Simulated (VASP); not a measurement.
A run of VASP 6.6.1 is set up as follows.

Contents of INCAR:

```
PREC = Accurate
ENCUT = 500
EDIFF = 1E-6
ISMEAR = 0
SIGMA = 0.1
LREAL = False
LASPH = True
NELM = 120
ALGO = Normal
ISIF = 2
LWAVE = False
LCHARG = False
GGA = PS
NBANDS = 14
GGA_COMPAT = False
```

The input KPOINTS:

```
regular mesh
0
Gamma
  9 9 9
```

The input POSCAR:

```
Rh
1.0
    1.3365217141      0.7716411714      2.1825691887
   -1.3365217141      0.7716411714      2.1825691887
    0.0000000000     -1.5432823428      2.1825691887
Rh
1
Direct
    0.0000000000      0.0000000000      0.0000000000
```

Potentials or basis: VASP PAW PBE potentials, release 64 (Rh_pv).

Command:

```bash
$ cat potpaw_PBE.64/Rh_pv/POTCAR > POTCAR
$ mpirun -np 1 vasp_std > vasp.out
```

(1) What does it give for the pressure?

Results:

(1) -0.1 GPa.

Caveat: the PAW data sets were made with another functional, which shifts forces and pressure a little.

The PBEsol single point behind this took 6.2 s on one MPI rank of Intel Xeon 6975P-C (Granite Rapids). The host was shared with other jobs, which can slow a run.
